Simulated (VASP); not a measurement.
# CsSiI3 (R3m) in VASP: notebook

Runs on CsSiI3. Level: LDA. Tasks: single point.

Program: VASP 6.6.1. These are calculated values, not measurements. Logs are shortened: lines on timing, memory, paths and dates and some standing lists are left out, and cuts for length are marked.

## 1. The cell of the first run

The structure is trigonal, space group R3m (No. 160). The conventional cell has a = 8.219 Å, b = 8.219 Å, c = 11.800 Å, α = 90.00°, β = 90.00°, γ = 120.00°. Cs (site symmetry 3m) has 12 I at 4.11 to 4.63 Å and 7 Si at 4.98 to 5.45 Å within 5.5 Å. Si (site symmetry 3m) has 6 I at 2.64 to 3.56 Å within 3.6 Å. Within 3.6 Å of I (site symmetry m) lie 2 Si at 2.64 to 3.56 Å.

## 2. Single point, LDA

INCAR reads:

```
  ALGO = Normal
  EDIFF = 1E-6
  ENCUT = 520
  GGA = CA
  ISIF = 2
  ISMEAR = 0
  LASPH = T
  LCHARG = T
  LELF = T
  LREAL = F
  LVHAR = T
  LWAVE = F
  NBANDS = 25
  NELM = 100
  PREC = Accurate
  SIGMA = 0.05
```

KPOINTS reads:

```
k-points
0
Gamma
  6 6 6
```

POSCAR reads:

```
CsSiI3
1.0
    4.1096471034      2.3727058614      3.9333177027
   -4.1096471034      2.3727058614      3.9333177027
    0.0000000000     -4.7454117229      3.9333177027
Cs Si I
1 1 3
Direct
    0.0010120000      0.0010120000      0.0010120000
    0.4626670000      0.4626670000      0.4626670000
    0.5018760000      0.5018760000      0.0293840000
    0.5018760000      0.0293840000      0.5018760000
    0.0293840000      0.5018760000      0.5018760000
```

Potentials or basis: VASP PAW LDA potentials, release 64 (Cs_sv, Si, I).

Run with:

```console
$ cat potpaw_LDA.64/Cs_sv/POTCAR potpaw_LDA.64/Si/POTCAR potpaw_LDA.64/I/POTCAR > POTCAR
$ mpirun -np 1 vasp_std > vasp.out
```

OUTCAR:

```text
EDIFF = 1E-6
   ENCUT = 520
   GGA = CA
   ISIF = 2
   ISMEAR = 0
   LASPH = T
   LREAL = F
   NELM = 100
   PREC = Accurate

 ion  position               nearest neighbor table
   1  0.001  0.001  0.001-
   2  0.463  0.463  0.463-   4 2.64   5 2.64   3 2.64
   3  0.502  0.502  0.029-   2 2.64
   4  0.502  0.029  0.502-   2 2.64
   5  0.029  0.502  0.502-   2 2.64

  LATTYP: Found a trigonal (rhomboedric) cell.
 ALAT       =     6.1635963990
 COS(alpha) =     0.1108589299

  Lattice vectors:

 A1 = (   4.1096471034,   2.3727058614,   3.9333177027)
 A2 = (  -4.1096471034,   2.3727058614,   3.9333177027)
 A3 = (   0.0000000000,  -4.7454117229,   3.9333177027)

Analysis of symmetry for initial positions (statically):
=====================================================================
 Subroutine PRICEL returns:
 Original cell was already a primitive cell.

 Routine SETGRP: Setting up the symmetry group for a
 trigonal (rhombohedral) supercell.

 Subroutine GETGRP returns: Found  6 space group operations
 (whereof  6 operations were pure point group operations)
 out of a pool of 12 trial point group operations.

The static configuration has the point symmetry C_3v.

Analysis of symmetry for dynamics (positions and initial velocities):
=====================================================================
 Subroutine PRICEL returns:
 Original cell was already a primitive cell.

 Routine SETGRP: Setting up the symmetry group for a
 trigonal (rhombohedral) supercell.

 Subroutine GETGRP returns: Found  6 space group operations
 (whereof  6 operations were pure point group operations)
 out of a pool of 12 trial point group operations.

The dynamic configuration has the point symmetry C_3v.

 Subroutine INISYM returns: Found  6 space group operations
 (whereof  6 operations are pure point group operations),
 and found     1 'primitive' translations

----------------------------------------------------------------------------------------

                                     Primitive cell

  volume of cell :     230.1223

  direct lattice vectors                    reciprocal lattice vectors
     4.109647103  2.372705861  3.933317703     0.121664948  0.070243290  0.084746099
    -4.109647103  2.372705861  3.933317703    -0.121664948  0.070243290  0.084746099
     0.000000000 -4.745411723  3.933317703     0.000000000 -0.140486581  0.084746099

  length of vectors
     6.163596399  6.163596399  6.163596399     0.164068220  0.164068220  0.164068220

  position of ions in fractional coordinates (direct lattice)
     0.001012000  0.001012000  0.001012000
     0.462667000  0.462667000  0.462667000
     0.501876000  0.501876000  0.029384000
     0.501876000  0.029384000  0.501876000
     0.029384000  0.501876000  0.501876000

  ion indices of the primitive-cell ions
   primitive index   ion index
                 1           1
                 2           2
                 3           3
                 4           4
                 5           5

----------------------------------------------------------------------------------------

 KPOINTS: k-points

Automatic generation of k-mesh.
 Grid dimensions read from file:
 generate k-points for:    6    6    6

 Generating k-lattice:

  Cartesian coordinates                     Fractional coordinates (reciprocal lattice)
     0.020277491  0.011707215  0.014124350     0.166666667  0.000000000 -0.000000000
    -0.020277491  0.011707215  0.014124350     0.000000000  0.166666667 -0.000000000
     0.000000000 -0.023414430  0.014124350    -0.000000000 -0.000000000  0.166666667

  Length of vectors
     0.027344703  0.027344703  0.027344703

  Shift w.r.t. Gamma in fractional coordinates (k-lattice)
     0.000000000  0.000000000  0.000000000

 Subroutine IBZKPT returns following result:
 ===========================================

 Found     32 irreducible k-points:

 Following reciprocal coordinates:
            Coordinates               Weight
  0.000000  0.000000  0.000000      1.000000
  0.166667 -0.000000 -0.000000      6.000000
  0.333333 -0.000000  0.000000      6.000000
  0.500000 -0.000000  0.000000      3.000000
  0.166667  0.166667 -0.000000      6.000000
  0.333333  0.166667  0.000000     12.000000
[... 16 lines left out ...]
  0.500000  0.500000  0.166667      6.000000
 -0.333333  0.500000  0.166667     12.000000
 [... further k-points ...]
   k-points           NKPTS =     32   k-points in BZ     NKDIM =     32   number of bands    NBANDS=     25
   number of dos      NEDOS =    301   number of ions     NIONS =      5
   total plane-waves  NPLWV = 110592
   dimension x,y,z NGX =    48 NGY =   48 NGZ =   48
   dimension x,y,z NGXF=    96 NGYF=   96 NGZF=   96
   ions per type =               1   1   3
   NGX,Y,Z   is equivalent  to a cutoff of  12.95, 12.95, 12.95 a.u.
   NGXF,Y,Z  is equivalent  to a cutoff of  25.89, 25.89, 25.89 a.u.
 SYSTEM =  unknown system
   PREC   = accura    normal or accurate (medium, high low for compatibility)
   ISTART =      0    job   : 0-new  1-cont  2-samecut
   ICHARG =      2    charge: 1-file 2-atom 10-const
   ISPIN  =      1    spin polarized calculation?
   LNONCOLLINEAR =      F non collinear calculations
   LSORBIT =      F    spin-orbit coupling
   LASPH  =      T    aspherical Exc in radial PAW
   ENCUT  =  520.0 eV  38.22 Ry    6.18 a.u.  11.46 11.46 11.46*2*pi/ulx,y,z
   NELM   =    100;   NELMIN=  2; NELMDL= -5     # of ELM steps
   EDIFF  = 0.1E-05   stopping-criterion for ELM
   LREAL  =      F    real-space projection
   EDIFFG = 0.1E-04   stopping-criterion for IOM
   NSW    =      0    number of steps for IOM
   IBRION =     -1    ionic relax: 0-MD 1-quasi-New 2-CG
   NFREE  =      0    steps in history (QN), initial steepest desc. (CG)
   ISIF   =      2    stress and relaxation
   ISYM   =      2    0-nonsym 1-usesym 2-fastsym
   POTIM  = 0.5000    time-step for ionic-motion
   TEBEG  =    0.0;   TEEND  =   0.0 temperature during run
   PSTRESS=    0.0 pullay stress
   NELECT =      34.0000    total number of electrons
   NUPDOWN=      -1.0000    fix difference up-down
   EMIN   =  10.00;   EMAX   =-10.00  energy-range for DOS
   EFERMI =   0.00;   METHOD = LEGACY
   ISMEAR =     0;   SIGMA  =   0.05  broadening in eV -4-tet -1-fermi 0-gaus
   EFERMI_NEDOS =   21; number of points for ismear=-14 and -15
   IALGO  =     38    algorithm
   IMIX   =      4    mixing-type and parameters
     AMIX     =   0.40;   BMIX     =  1.00
     AMIX_MAG =   1.60;   BMIX_MAG =  1.00
  volume/ion in A,a.u.               =      46.02       310.59
  Fermi-wavevector in a.u.,A,eV,Ry     =   0.865462  1.635487 10.191107  0.749025
  Thomas-Fermi vector in A             =   1.983709
   LORBIT       =      0    0 simple, 1 ext, 2 COOP (PROOUT), +10 PAW based schemes
   GGA     = CA    functional components
   LHFCALC =     F    Hartree Fock is set to
   AEXX    =    0.0000 exact exchange contribution
   IVDW    =     0    specifies the selected vdW correction
   LEPSILON=     F    determine dielectric tensor
   LRPA    =     F    only Hartree local field effects (RPA)
 non-spin polarized calculation
 Gauss-broadening in eV      SIGMA  =   0.05
  energy-cutoff  :      520.00
  volume of cell :      230.12
 maximum number of plane-waves:      6255
 NGX is ok and might be reduce to    48
   NGX = 23   NGY = 23   NGZ = 23

 number of electron      34.0000003 magnetization

 Free energy of the ion-electron system (eV)
  ---------------------------------------------------
  ext. energy  EPLUGINS =         0.00000000
  ---------------------------------------------------
  free energy    TOTEN  =       -16.30009764 eV

  energy without entropy =      -16.30009764  energy(sigma->0) =      -16.30009764

 E-fermi :   2.3329     XC(G=0):  -7.7713

 val. band max:        2.1230779294   @ k =   0.5000   0.5000   0.5000
 cond. band min:       3.1209218756   @ k =   0.5000   0.5000   0.5000
 fundamental gap:      0.9978439462
 Fermi energy:         2.3329282916

 k-point     1 :       0.0000    0.0000    0.0000
  band No.  band energies     occupation
      1     -19.7517      2.00000
      2     -11.2116      2.00000
      3     -10.3489      2.00000
      4     -10.3489      2.00000
      5      -6.5741      2.00000
      6      -6.5741      2.00000
[... 17 lines left out ...]
     24       6.6028      0.00000
     25       6.6777      0.00000

 k-point     2 :       0.1667   -0.0000   -0.0000
  band No.  band energies     occupation
      1     -19.7516      2.00000
      2     -11.1848      2.00000
      3     -10.3844      2.00000
      4     -10.3485      2.00000
      5      -6.5699      2.00000
      6      -6.5631      2.00000
[... 17 lines left out ...]
     24       6.3264      0.00000
     25       6.6991      0.00000

 k-point     3 :       0.3333   -0.0000    0.0000
  band No.  band energies     occupation
      1     -19.7513      2.00000
      2     -11.1230      2.00000
      3     -10.4633      2.00000
      4     -10.3478      2.00000
      5      -6.5614      2.00000
      6      -6.5497      2.00000
[... 17 lines left out ...]
     24       6.4897      0.00000
     25       6.9355      0.00000

 k-point     4 :       0.5000   -0.0000    0.0000
  band No.  band energies     occupation
      1     -19.7511      2.00000
      2     -11.0860      2.00000
      3     -10.5087      2.00000
      4     -10.3474      2.00000
      5      -6.5571      2.00000
      6      -6.5494      2.00000
[... 17 lines left out ...]
     24       6.5470      0.00000
     25       7.2965      0.00000
[... 477 lines left out ...]
 k-point    22 :      -0.1667    0.3333    0.1667
  band No.  band energies     occupation
      1     -19.7510      2.00000
      2     -11.0692      2.00000
      3     -10.4768      2.00000
      4     -10.3923      2.00000
      5      -6.5563      2.00000
      6      -6.5543      2.00000
[... 17 lines left out ...]
     24       6.7907      0.00000
     25       7.2219      0.00000

 k-point    23 :       0.5000    0.5000    0.1667
  band No.  band energies     occupation
      1     -19.7506      2.00000
      2     -10.9801      2.00000
      3     -10.4748      2.00000
      4     -10.4628      2.00000
      5      -6.5708      2.00000
      6      -6.5667      2.00000
[... 17 lines left out ...]
     24       6.8740      0.00000
     25       7.1574      0.00000

 k-point    24 :      -0.3333    0.5000    0.1667
  band No.  band energies     occupation
      1     -19.7507      2.00000
      2     -10.9914      2.00000
      3     -10.5060      2.00000
      4     -10.4325      2.00000
      5      -6.5646      2.00000
      6      -6.5605      2.00000
[... 17 lines left out ...]
     24       6.9344      0.00000
     25       7.2294      0.00000

 [... further k-points ...]

------------------------ aborting loop because EDIFF is reached ----------------------------------------

  FORCE on cell =-STRESS in cart. coord.  units (eV):
  Direction    XX          YY          ZZ          XY          YZ          ZX
  --------------------------------------------------------------------------------------
  -------------------------------------------------------------------------------------
  Total       -1.6865792     -1.6865792     -3.0174748      0.0000000      0.0000000     -0.0000000
  in kB      -11.7424467    -11.7424467    -21.0085230      0.0000000      0.0000000     -0.0000000
  external PRESSURE =     -14.8311388 kB  Pullay stress =       0.0000000 kB

 VOLUME and BASIS-vectors are now :
 -----------------------------------------------------------------------------
  energy-cutoff  :      520.00
  volume of cell :      230.12
      direct lattice vectors                 reciprocal lattice vectors
     4.109647103  2.372705861  3.933317703     0.121664948  0.070243290  0.084746099
    -4.109647103  2.372705861  3.933317703    -0.121664948  0.070243290  0.084746099
     0.000000000 -4.745411723  3.933317703     0.000000000 -0.140486581  0.084746099

 POSITION                                       TOTAL-FORCE (eV/Angst)
 -----------------------------------------------------------------------------------
      0.00000     -0.00000      0.01194         0.000000      0.000000     -0.019731
      0.00000     -0.00000      5.45945         0.000000      0.000000     -0.113093
      0.00000      2.24217      4.06365         0.000000      0.184162      0.044275
      1.94178     -1.12108      4.06365         0.159489     -0.092081      0.044275
     -1.94178     -1.12108      4.06365        -0.159489     -0.092081      0.044275
 -----------------------------------------------------------------------------------
    total drift:                               -0.000000     -0.000000     -0.000476

  FREE ENERGIE OF THE ION-ELECTRON SYSTEM (eV)
  ---------------------------------------------------
  free  energy   TOTEN  =       -16.3000976377 eV

  energy  without entropy=      -16.3000976377  energy(sigma->0) =      -16.30009764
```

It took 88 s on 1 thread of AMD EPYC 9R45 (Zen 5), shared host; peak memory 0.34 GiB.

What came out:

```
Free energy            : -16.3001 eV
Pressure               : -1.5 GPa
Largest force          : 0.189 eV/Å
Band gap on the k mesh : 1.00 eV
```

Forces in eV/Å, atoms in the order of the input:
```
Cs   0.000  0.000 -0.020
Si   0.000  0.000 -0.113
I    0.000  0.184  0.044
I    0.159 -0.092  0.044
I   -0.159 -0.092  0.044
```

Caveat: spin-orbit coupling is left out, which moves the levels of the heavy elements.

## 3. Single point, LDA

INCAR reads:

```
  PREC = Accurate
  ENCUT = 520
  EDIFF = 1E-6
  ISMEAR = 0
  SIGMA = 0.05
  LREAL = F
  LASPH = T
  NELM = 100
  ALGO = Normal
  ISIF = 2
  LWAVE = F
  LCHARG = T
  LELF = T
  LVHAR = T
  NBANDS = 25
```

KPOINTS reads:

```
regular mesh
0
Gamma
  6 6 6
```

Changes to POSCAR since step 2:

```diff
@@ -2,5 +2,5 @@
 1.0
-    4.1096471034      2.3727058614      3.9333177027
-   -4.1096471034      2.3727058614      3.9333177027
-    0.0000000000     -4.7454117229      3.9333177027
+    4.1738707129      2.4097853797      3.8132045511
+   -4.1738707129      2.4097853797      3.8132045511
+    0.0000000000     -4.8195707593      3.8132045511
 Cs Si I
```

Potentials or basis: VASP PAW LDA potentials, release 64 (Cs_sv, Si, I).

Run with:

```console
$ cat potpaw_LDA.64/Cs_sv/POTCAR potpaw_LDA.64/Si/POTCAR potpaw_LDA.64/I/POTCAR > POTCAR
$ mpirun -np 1 vasp_std > vasp.out
```

Run time: 93 s. Hardware: 1 thread of AMD EPYC 9R45 (Zen 5), shared host; peak memory 0.34 GiB.

Results (log left out):

- Free energy: -16.3305 eV
- Pressure: -1.7 GPa
- Largest force: 0.104 eV/Å
- Band gap on the k mesh: 0.87 eV

Forces on the atoms (eV/Å):
```
Cs   0.000  0.000 -0.010
Si   0.000  0.000 -0.019
I    0.000  0.104  0.010
I    0.090 -0.052  0.010
I   -0.090 -0.052  0.010
```

Stress tensor (GPa, compression positive):
```
-1.53  0.00  0.00
 0.00 -1.53  0.00
 0.00  0.00 -1.97
```

Levels at points of the mesh, in eV from the valence-band top:
```
           k point  band 15  band 16  band 17  band 18  band 19  band 20
(0.00, 0.00, 0.00)    -1.88    -1.81    -1.81     2.15     2.89     3.01
(0.50, 0.00, 0.00)    -2.17    -1.90    -1.29     1.64     3.28     3.82
(0.50, 0.50, 0.00)    -2.23    -1.48    -0.63     1.27     1.55     3.83
(0.50, 0.50, 0.50)    -1.45    -1.45     0.00     0.87     1.17     1.17
```

Caveat: spin-orbit coupling is left out, which moves the levels of the heavy elements.

## 4. Single point, LDA

INCAR reads:

```
SYSTEM = CsSiI3
  PREC = Accurate
  ENCUT = 520
  EDIFF = 1E-7
  ISMEAR = 0
  SIGMA = 0.05
  LREAL = .False.
  LASPH = .True.
  NELM = 100
  ALGO = Normal
  ISIF = 2
  LWAVE = .False.
  LCHARG = .False.
  GGA = CA
  NBANDS = 25
```

KPOINTS reads:

```
Automatic mesh
0
Gamma
  6 6 6
  0 0 0
```

Changes to POSCAR since step 3:

```diff
@@ -2,5 +2,5 @@
 1.0
-    4.1738707129      2.4097853797      3.8132045511
-   -4.1738707129      2.4097853797      3.8132045511
-    0.0000000000     -4.8195707593      3.8132045511
+    3.9921637198      2.3048767983      4.1682273669
+   -3.9921637198      2.3048767983      4.1682273669
+    0.0000000000     -4.6097535965      4.1682273669
 Cs Si I
```

Run with:

```console
$ cat potpaw_LDA.64/Cs_sv/POTCAR potpaw_LDA.64/Si/POTCAR potpaw_LDA.64/I/POTCAR > POTCAR
$ mpirun -np 1 vasp_std > vasp.out
```

Run time: 1.7 min. Hardware: 1 thread of AMD EPYC 9R45 (Zen 5), shared host; peak memory 0.33 GiB.

Results (log left out):

```
Free energy            : -16.1817 eV
Pressure               : -1.0 GPa
Largest force          : 0.361 eV/Å
Band gap on the k mesh : 1.25 eV
```

Forces in eV/Å, atoms in the order of the input:
```
Cs   0.000  0.000 -0.033
Si   0.000  0.000 -0.347
I    0.000  0.338  0.127
I    0.293 -0.169  0.127
I   -0.293 -0.169  0.127
```

Stress tensor (GPa, compression positive):
```
-0.39  0.00  0.00
 0.00 -0.39  0.00
 0.00  0.00 -2.34
```

Levels at points of the mesh, in eV from the valence-band top:
```tsv
k point	band 14	band 15	band 16	band 17	band 18	band 19	band 20	band 21
(0.00, 0.00, 0.00)	-1.95	-1.39	-1.19	-1.19	2.31	3.13	3.13	3.45
(0.50, 0.00, 0.00)	-2.03	-1.89	-1.30	-1.19	1.94	3.36	3.94	3.97
(0.50, 0.50, 0.00)	-2.00	-1.91	-1.06	-0.57	1.57	1.77	3.84	4.52
(0.50, 0.50, 0.50)	-1.16	-0.98	-0.98	0.00	1.25	1.38	1.38	3.41
```

Caveat: spin-orbit coupling is left out, which moves the levels of the heavy elements. A k mesh can miss the band edges.

## 5. The runs side by side

```tsv
cell	gap on the mesh (eV)	pressure (GPa)	largest force (eV/Å)
a = 6.164 Å, angles 83.6°, 5 atoms	1.00	-1.5	0.19
a = 6.146 Å, angles 85.6°, 5 atoms	0.87	-1.7	0.10
a = 6.215 Å, angles 79.9°, 5 atoms	1.25	-1.0	0.36
```

Alike in all rows: task single point; level LDA; potentials or basis VASP PAW LDA potentials, release 64 (Cs_sv, Si, I); no spin polarisation; k mesh 6 × 6 × 6; cutoff (eV) 520; smearing gaussian 0.05 eV.

Caveats: spin-orbit coupling is left out, which moves the levels of the heavy elements.

Absolute energies hang on the potentials; compare differences alone.
